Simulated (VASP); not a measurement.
# InAs in VASP: a series of runs

InAs is run at these levels: PBE+D3(BJ); tasks: single point.

Program: VASP 6.6.1. These are calculated values, not measurements. Logs are shortened: lines on timing, memory, paths and dates and some standing lists are left out, and cuts for length are marked.

**1. The cell of the first run**

The cell holds a slab with vacuum, 4 atoms: a = 4.335 Å, b = 4.335 Å, c = 18.839 Å, α = 90.00°, β = 90.00°, γ = 120.00°.

**2. Single point, PBE+D3(BJ) (layers slid over each other, then relaxed in part)**

The input, INCAR:

```
  PREC = Accurate
  ENCUT = 400
  EDIFF = 1E-6
  ISMEAR = 0
  SIGMA = 0.05
  LREAL = False
  LASPH = True
  NELM = 120
  ALGO = Normal
  ISIF = 2
  LWAVE = False
  LCHARG = False
  LDIPOL = True
  IDIPOL = 3
  DIPOL = 0.5 0.5 0.351
  GGA = PE
  IVDW = 12
  NBANDS = 26
  GGA_COMPAT = False
  NELMDL = -8
```

The input, KPOINTS:

```
regular mesh
0
Gamma
  6 6 1
```

The input, POSCAR:

```
InAs
1.0
    4.3353545871      0.0000000000      0.0000000000
   -2.1676772936      3.7545272069      0.0000000000
    0.0000000000      0.0000000000     18.8390631830
In As
2 2
Direct
    0.3333333333      0.6666666667      0.2802543571
    0.6666666667      0.6666666667      0.4650629883
    0.6666666667      0.3333333333      0.2388653807
    0.3333333333      1.0000000000      0.4217128162
```

Potentials or basis: VASP PAW PBE potentials, release 64 (In_d, As).

Command:

```console
cat potpaw_PBE.64/In_d/POTCAR potpaw_PBE.64/As/POTCAR > POTCAR
mpirun -np 1 vasp_std > vasp.out
```

OUTCAR:

```text
PREC = Accurate
   ENCUT = 400
   EDIFF = 1E-6
   ISMEAR = 0
   LREAL = False
   LASPH = True
   NELM = 120
   ISIF = 2
   GGA = PE
   IVDW = 12
   NELMDL = -8
 IVDW          = 12

 ion  position               nearest neighbor table
   1  0.333  0.667  0.280-   3 2.62   3 2.62   3 2.62   4 3.03   2 3.77
   2  0.667  0.667  0.465-   4 2.63   4 2.63   4 2.63   1 3.77
   3  0.667  0.333  0.239-   1 2.62   1 2.62   1 2.62
   4  0.333  0.000  0.422-   2 2.63   2 2.63   2 2.63   1 3.03

  LATTYP: Found a hexagonal cell.
 ALAT       =     4.3353545871
 C/A-ratio  =     4.3454492140

  Lattice vectors:

 A1 = (   4.3353545871,   0.0000000000,   0.0000000000)
 A2 = (  -2.1676772936,   3.7545272069,   0.0000000000)
 A3 = (   0.0000000000,   0.0000000000,  18.8390631830)

Analysis of symmetry for initial positions (statically):
=====================================================================
 Subroutine PRICEL returns:
 Original cell was already a primitive cell.

 Routine SETGRP: Setting up the symmetry group for a
 hexagonal supercell.

 Subroutine GETGRP returns: Found  1 space group operations
 (whereof  1 operations were pure point group operations)
 out of a pool of 24 trial point group operations.

The static configuration has the point symmetry C_1 .

Analysis of symmetry for dynamics (positions and initial velocities):
=====================================================================
 Subroutine PRICEL returns:
 Original cell was already a primitive cell.

 Routine SETGRP: Setting up the symmetry group for a
 hexagonal supercell.

 Subroutine GETGRP returns: Found  1 space group operations
 (whereof  1 operations were pure point group operations)
 out of a pool of 24 trial point group operations.

The dynamic configuration has the point symmetry C_1 .

 Subroutine INISYM returns: Found  1 space group operations
 (whereof  1 operations are pure point group operations),
 and found     1 'primitive' translations

----------------------------------------------------------------------------------------

                                     Primitive cell

  volume of cell :     306.6473

  direct lattice vectors                    reciprocal lattice vectors
     4.335354587  0.000000000  0.000000000     0.230661640  0.133172560  0.000000000
    -2.167677294  3.754527207  0.000000000     0.000000000  0.266345120  0.000000000
     0.000000000  0.000000000 18.839063183     0.000000000  0.000000000  0.053081196

  length of vectors
     4.335354587  4.335354587 18.839063183     0.266345120  0.266345120  0.053081196

  position of ions in fractional coordinates (direct lattice)
     0.333333333  0.666666667  0.280254357
     0.666666667  0.666666667  0.465062988
     0.666666667  0.333333333  0.238865381
     0.333333333  0.000000000  0.421712816

  ion indices of the primitive-cell ions
   primitive index   ion index
                 1           1
                 2           2
                 3           3
                 4           4

----------------------------------------------------------------------------------------

 KPOINTS: regular mesh

Automatic generation of k-mesh.
 Grid dimensions read from file:
 generate k-points for:    6    6    1

 Generating k-lattice:

  Cartesian coordinates                     Fractional coordinates (reciprocal lattice)
     0.038443607  0.022195427  0.000000000     0.166666667  0.000000000  0.000000000
     0.000000000  0.044390853  0.000000000     0.000000000  0.166666667  0.000000000
     0.000000000  0.000000000  0.053081196     0.000000000  0.000000000  1.000000000

  Length of vectors
     0.044390853  0.044390853  0.053081196

  Shift w.r.t. Gamma in fractional coordinates (k-lattice)
     0.000000000  0.000000000  0.000000000

 Subroutine IBZKPT returns following result:
 ===========================================

 Found     20 irreducible k-points:

 Following reciprocal coordinates:
            Coordinates               Weight
  0.000000  0.000000  0.000000      1.000000
  0.166667  0.000000  0.000000      2.000000
  0.000000  0.166667  0.000000      2.000000
 -0.166667  0.166667  0.000000      2.000000
  0.333333  0.000000  0.000000      2.000000
  0.000000  0.333333  0.000000      2.000000
[... 12 lines left out ...]
  0.500000 -0.166667  0.000000      2.000000
  0.333333  0.333333  0.000000      2.000000
   k-points           NKPTS =     20   k-points in BZ     NKDIM =     20   number of bands    NBANDS=     26
   number of dos      NEDOS =    301   number of ions     NIONS =      4
   total plane-waves  NPLWV =  98784
   dimension x,y,z NGX =    28 NGY =   28 NGZ =  126
   dimension x,y,z NGXF=    56 NGYF=   56 NGZF=  252
   ions per type =               2   2
   NGX,Y,Z   is equivalent  to a cutoff of  10.74, 10.74, 11.12 a.u.
   NGXF,Y,Z  is equivalent  to a cutoff of  21.47, 21.47, 22.24 a.u.
 SYSTEM =  unknown system
   PREC   = accura    normal or accurate (medium, high low for compatibility)
   ISTART =      0    job   : 0-new  1-cont  2-samecut
   ICHARG =      2    charge: 1-file 2-atom 10-const
   ISPIN  =      1    spin polarized calculation?
   LNONCOLLINEAR =      F non collinear calculations
   LSORBIT =      F    spin-orbit coupling
   LASPH  =      T    aspherical Exc in radial PAW
   ENCUT  =  400.0 eV  29.40 Ry    5.42 a.u.   7.07  7.07 30.72*2*pi/ulx,y,z
   NELM   =    120;   NELMIN=  2; NELMDL= -8     # of ELM steps
   EDIFF  = 0.1E-05   stopping-criterion for ELM
   LREAL  =      F    real-space projection
   EDIFFG = 0.1E-04   stopping-criterion for IOM
   NSW    =      0    number of steps for IOM
   IBRION =     -1    ionic relax: 0-MD 1-quasi-New 2-CG
   NFREE  =      0    steps in history (QN), initial steepest desc. (CG)
   ISIF   =      2    stress and relaxation
   ISYM   =      2    0-nonsym 1-usesym 2-fastsym
   POTIM  = 0.5000    time-step for ionic-motion
   TEBEG  =    0.0;   TEEND  =   0.0 temperature during run
   PSTRESS=    0.0 pullay stress
   NELECT =      36.0000    total number of electrons
   NUPDOWN=      -1.0000    fix difference up-down
   EMIN   =  10.00;   EMAX   =-10.00  energy-range for DOS
   EFERMI =   0.00;   METHOD = LEGACY
   ISMEAR =     0;   SIGMA  =   0.05  broadening in eV -4-tet -1-fermi 0-gaus
   EFERMI_NEDOS =   21; number of points for ismear=-14 and -15
   IALGO  =     38    algorithm
   IMIX   =      4    mixing-type and parameters
     AMIX     =   0.40;   BMIX     =  1.00
     AMIX_MAG =   1.60;   BMIX_MAG =  1.00
  volume/ion in A,a.u.               =      76.66       517.34
  Fermi-wavevector in a.u.,A,eV,Ry     =   0.801609  1.514821  8.742791  0.642577
  Thomas-Fermi vector in A             =   1.909129
   LORBIT       =      0    0 simple, 1 ext, 2 COOP (PROOUT), +10 PAW based schemes
   GGA     = PE    functional components
   LHFCALC =     F    Hartree Fock is set to
   AEXX    =    0.0000 exact exchange contribution
   IVDW    =    12    specifies the selected vdW correction
   LEPSILON=     F    determine dielectric tensor
   LRPA    =     F    only Hartree local field effects (RPA)
 non-spin polarized calculation
 Gauss-broadening in eV      SIGMA  =   0.05
  energy-cutoff  :      400.00
  volume of cell :      306.65
 maximum number of plane-waves:      5613
   NGX = 15   NGY = 15   NGZ = 61

 number of electron      35.9999992 magnetization

 dipolmoment           0.000000      0.000000     -0.140492 electrons x Angstroem

 Free energy of the ion-electron system (eV)
  ---------------------------------------------------
  ext. energy  EPLUGINS =         0.00000000
  ---------------------------------------------------
  free energy    TOTEN  =       -13.87672200 eV

  energy without entropy =      -13.87672192  energy(sigma->0) =      -13.87672196

 E-fermi :  -1.1638     XC(G=0):  -4.0372

 val. band max:       -1.3292633085   @ k =   0.5000   0.3333   0.0000
 cond. band min:      -0.9996994466   @ k =  -0.3333   0.5000   0.0000
 fundamental gap:      0.3295638619
 Fermi energy:        -1.1638290896

 k-point     1 :       0.0000    0.0000    0.0000
  band No.  band energies     occupation
      1     -16.0672      2.00000
      2     -15.9901      2.00000
      3     -15.9881      2.00000
      4     -15.9094      2.00000
      5     -15.8987      2.00000
      6     -15.4882      2.00000
[... 18 lines left out ...]
     25       3.4244      0.00000
     26       3.4971      0.00000

 k-point     2 :       0.1667    0.0000    0.0000
  band No.  band energies     occupation
      1     -16.0715      2.00000
      2     -15.9973      2.00000
      3     -15.9842      2.00000
      4     -15.9061      2.00000
      5     -15.8967      2.00000
      6     -15.4885      2.00000
[... 18 lines left out ...]
     25       3.4827      0.00000
     26       3.8365      0.00000

 k-point     3 :       0.0000    0.1667    0.0000
  band No.  band energies     occupation
      1     -16.0692      2.00000
      2     -15.9965      2.00000
      3     -15.9856      2.00000
      4     -15.9134      2.00000
      5     -15.8911      2.00000
      6     -15.4878      2.00000
[... 18 lines left out ...]
     25       3.4879      0.00000
     26       3.7439      0.00000

 k-point     4 :      -0.1667    0.1667    0.0000
  band No.  band energies     occupation
      1     -16.0727      2.00000
      2     -15.9953      2.00000
      3     -15.9855      2.00000
      4     -15.9070      2.00000
      5     -15.8956      2.00000
      6     -15.4875      2.00000
[... 18 lines left out ...]
     25       3.3822      0.00000
     26       3.8382      0.00000

 k-point     5 :       0.3333    0.0000    0.0000
  band No.  band energies     occupation
      1     -16.0947      2.00000
      2     -15.9958      2.00000
      3     -15.9803      2.00000
      4     -15.9098      2.00000
      5     -15.8782      2.00000
      6     -15.5032      2.00000
[... 18 lines left out ...]
     25       4.3613      0.00000
     26       4.5329      0.00000

 k-point     6 :       0.0000    0.3333    0.0000
  band No.  band energies     occupation
      1     -16.0891      2.00000
      2     -15.9967      2.00000
      3     -15.9801      2.00000
      4     -15.9205      2.00000
      5     -15.8725      2.00000
      6     -15.5015      2.00000
[... 311 lines left out ...]
 k-point    17 :      -0.3333    0.5000    0.0000
  band No.  band energies     occupation
      1     -16.1044      2.00000
      2     -15.9896      2.00000
      3     -15.9833      2.00000
      4     -15.9120      2.00000
      5     -15.8719      2.00000
      6     -15.5045      2.00000
[... 18 lines left out ...]
     25       4.5396      0.00000
     26       4.9423      0.00000

 k-point    18 :       0.1667    0.3333    0.0000
  band No.  band energies     occupation
      1     -16.0989      2.00000
      2     -15.9917      2.00000
      3     -15.9825      2.00000
      4     -15.9178      2.00000
      5     -15.8696      2.00000
      6     -15.5064      2.00000
[... 18 lines left out ...]
     25       4.4163      0.00000
     26       5.0357      0.00000

 k-point    19 :       0.5000   -0.1667    0.0000
  band No.  band energies     occupation
      1     -16.1040      2.00000
      2     -15.9936      2.00000
      3     -15.9808      2.00000
      4     -15.9088      2.00000
      5     -15.8736      2.00000
      6     -15.5067      2.00000
[... 18 lines left out ...]
     25       4.6448      0.00000
     26       4.9131      0.00000

 k-point    20 :       0.3333    0.3333    0.0000
  band No.  band energies     occupation
      1     -16.1037      2.00000
      2     -15.9900      2.00000
      3     -15.9836      2.00000
      4     -15.9095      2.00000
      5     -15.8752      2.00000
      6     -15.5043      2.00000
[... 18 lines left out ...]
     25       4.5542      0.00000
     26       5.1901      0.00000

------------------------ aborting loop because EDIFF is reached ----------------------------------------

 vacuum level on the upper side and lower side of the slab       (xc-potential included)        -0.826         0.604

 Edisp (eV)   -0.85454

 E8    (eV) :    -0.4134

  FORCE on cell =-STRESS in cart. coord.  units (eV):
  Direction    XX          YY          ZZ          XY          YZ          ZX
  --------------------------------------------------------------------------------------
  -------------------------------------------------------------------------------------
  Total      -0.48630     0.12436    -0.03194     0.28173    -0.34751     0.05898
  in kB      -2.54084     0.64975    -0.16690     1.47199    -1.81567     0.30818
  external pressure =       -0.69 kB  Pullay stress =        0.00 kB

 VOLUME and BASIS-vectors are now :
 -----------------------------------------------------------------------------
  energy-cutoff  :      400.00
  volume of cell :      306.65
      direct lattice vectors                 reciprocal lattice vectors
     4.335354587  0.000000000  0.000000000     0.230661640  0.133172560  0.000000000
    -2.167677294  3.754527207  0.000000000     0.000000000  0.266345120  0.000000000
     0.000000000  0.000000000 18.839063183     0.000000000  0.000000000  0.053081196

 POSITION                                       TOTAL-FORCE (eV/Angst)
 -----------------------------------------------------------------------------------
     -0.00000      2.50302      5.27973        -0.162960     -0.004505      0.004661
      1.44512      2.50302      8.76135         0.166267      0.092248      0.006870
      2.16768      1.25151      4.50000         0.148293      0.126220     -0.004866
      1.44512      0.00000      7.94467        -0.151600     -0.213963     -0.006665
 -----------------------------------------------------------------------------------
    total drift:                               -0.000045      0.000044      0.000612

  FREE ENERGIE OF THE ION-ELECTRON SYSTEM (eV)
  ---------------------------------------------------
  free  energy   TOTEN  =       -14.7312581323 eV

  energy  without entropy=      -14.7312580595  energy(sigma->0) =      -14.73125810

 vacuum level on the upper side and lower side of the slab         2.488         4.011
```

It took 7.4 min on 1 thread of Intel Xeon 8481C, shared host; peak memory 0.36 GiB.

Results:

```yaml
Free_energy: -14.7313 eV
Largest_force: 0.262 eV/Å
Band_gap_on_the_k_mesh: 0.33 eV (least direct gap 0.34 eV)
Dispersion_energy_per_atom: -0.214 eV
```

Forces on the atoms (eV/Å):
```
In  -0.163 -0.005  0.005
In   0.166  0.092  0.007
As   0.148  0.126 -0.005
As  -0.152 -0.214 -0.007
```

Levels at points of the mesh, in eV from the valence-band top:
```
           k point  band 15  band 16  band 17  band 18  band 19  band 20  band 21  band 22
(0.00, 0.00, 0.00)    -0.93    -0.83    -0.07    -0.04     0.61     0.95     2.06     3.89
(0.50, 0.00, 0.00)    -2.27    -1.94    -1.24    -0.30     0.35     1.38     2.42     3.70
(0.00, 0.50, 0.00)    -2.06    -1.90    -1.15    -1.01     1.01     1.63     1.99     3.42
(0.50, 0.50, 0.00)    -2.24    -2.04    -1.21    -0.39     0.34     2.00     2.28     3.06
```

Caveat: the cell differs from its parent crystal (layers slid over each other, then relaxed in part); semilocal functionals underestimate gaps, and a narrow one can read as zero; spin-orbit coupling is left out, which moves the levels of the heavy elements.

**3. Single point, PBE+D3(BJ) (layers slid over each other, then relaxed in part)**

The input, INCAR:

```
SYSTEM = InAs
  PREC = Accurate
  ENCUT = 400
  EDIFF = 1E-6
  ISMEAR = 0
  SIGMA = 0.05
  LREAL = .False.
  LASPH = .True.
  NELM = 120
  ALGO = Normal
  ISIF = 2
  LWAVE = .False.
  LCHARG = .False.
  LDIPOL = .True.
  IDIPOL = 3
  DIPOL = 0.5 0.5 0.354
  GGA = PE
  IVDW = 12
  NBANDS = 26
  GGA_COMPAT = .False.
  NELMDL = -8
```

The input, KPOINTS:

```
Automatic mesh
0
Gamma
  6 6 1
  0 0 0
```

The input, POSCAR:

```
InAs
1.0
    4.3353545871      0.0000000000      0.0000000000
   -2.1676772936      3.7545272069      0.0000000000
    0.0000000000      0.0000000000     18.8390631830
In As
2 2
Direct
    0.3333333333      0.6666666667      0.2808144700
    0.8333333333      1.0000000000      0.4704921042
    0.6666666667      0.3333333333      0.2388653807
    0.5000000000      1.3333333333      0.4250426375
```

Potentials or basis: VASP PAW PBE potentials, release 64 (In_d, As).

Command:

```console
cat potpaw_PBE.64/In_d/POTCAR potpaw_PBE.64/As/POTCAR > POTCAR
mpirun -np 1 vasp_std > vasp.out
```

OUTCAR:

```text
SYSTEM = InAs
   PREC = Accurate
   ENCUT = 400
   EDIFF = 1E-6
   ISMEAR = 0
   LREAL = .False.
   LASPH = .True.
   NELM = 120
   ISIF = 2
   GGA = PE
   IVDW = 12
   NELMDL = -8
 IVDW          = 12

 ion  position               nearest neighbor table
   1  0.333  0.667  0.281-   3 2.62   3 2.62   3 2.62   4 3.32
   2  0.833  0.000  0.470-   4 2.65   4 2.65   4 2.65
   3  0.667  0.333  0.239-   1 2.62   1 2.62   1 2.62
   4  0.500  0.333  0.425-   2 2.65   2 2.65   2 2.65   1 3.32

[... 782 lines left out ...]
  --------------------------------------------------------------------------------------
  -------------------------------------------------------------------------------------
  Total      -0.34829    -0.62761    -0.04031    -0.11879     0.14589    -0.56516
  in kB      -1.81974    -3.27917    -0.21062    -0.62066     0.76227    -2.95286
  external pressure =       -1.77 kB  Pullay stress =        0.00 kB

 VOLUME and BASIS-vectors are now :
 -----------------------------------------------------------------------------
  energy-cutoff  :      400.00
  volume of cell :      306.65
      direct lattice vectors                 reciprocal lattice vectors
     4.335354587  0.000000000  0.000000000     0.230661640  0.133172560  0.000000000
    -2.167677294  3.754527207  0.000000000     0.000000000  0.266345120  0.000000000
     0.000000000  0.000000000 18.839063183     0.000000000  0.000000000  0.053081196

 POSITION                                       TOTAL-FORCE (eV/Angst)
 -----------------------------------------------------------------------------------
     -0.00000      2.50302      5.29028        -0.016293     -0.063842      0.006295
      3.61280      0.00000      8.86363         0.127299      0.008911      0.010246
      2.16768      1.25151      4.50000         0.204367      0.009978     -0.004569
      1.44512      1.25151      8.00741        -0.315373      0.044953     -0.011971
 -----------------------------------------------------------------------------------
    total drift:                                0.000568     -0.000027      0.002136

  FREE ENERGIE OF THE ION-ELECTRON SYSTEM (eV)
  ---------------------------------------------------
  free  energy   TOTEN  =       -14.6126465581 eV

  energy  without entropy=      -14.6122269866  energy(sigma->0) =      -14.61243677

 vacuum level on the upper side and lower side of the slab         2.691         3.873
```

stdout:

```text
POSCAR found type information on POSCAR InAs
 POSCAR found :  2 types and       4 ions
 scaLAPACK will be used
 LDA part: xc-table for (Slater+PW92), standard interpolation
 POSCAR, INCAR and KPOINTS ok, starting setup
 FFT: planning ... GRIDC
 FFT: planning ... GRID_SOFT
 FFT: planning ... GRID
 WAVECAR not read
 entering main loop
```

Run time: 6.3 min. Hardware: 1 thread of Intel Xeon (Emerald Rapids), shared host; peak memory 0.36 GiB.

Results:

```yaml
Free_energy: -14.6126 eV
Largest_force: 0.319 eV/Å
Band_gap_on_the_k_mesh: 0.13 eV (least direct gap 0.43 eV)
Dispersion_energy_per_atom: -0.211 eV
```

Forces in eV/Å, atoms in the order of the input:
```
In  -0.016 -0.064  0.006
In   0.127  0.009  0.010
As   0.204  0.010 -0.005
As  -0.315  0.045 -0.012
```

Levels at points of the mesh, in eV from the valence-band top:
```
           k point  band 14  band 15  band 16  band 17  band 18  band 19  band 20  band 21  band 22  band 23
(0.00, 0.00, 0.00)    -2.28    -0.88    -0.72    -0.30    -0.23     0.52     0.73     2.16     3.91     3.98
(0.50, 0.00, 0.00)    -5.18    -2.23    -2.00    -1.38    -0.30     0.13     1.28     2.40     3.05     4.77
(0.00, 0.50, 0.00)    -5.09    -2.23    -1.93    -1.45    -0.57     0.43     1.61     2.13     2.82     4.80
(0.50, 0.50, 0.00)    -5.14    -2.03    -1.95    -1.38    -1.02     0.86     1.58     1.85     2.94     4.93
```

Caveat: the cell differs from its parent crystal (layers slid over each other, then relaxed in part); semilocal functionals underestimate gaps, and a narrow one can read as zero; spin-orbit coupling is left out, which moves the levels of the heavy elements.
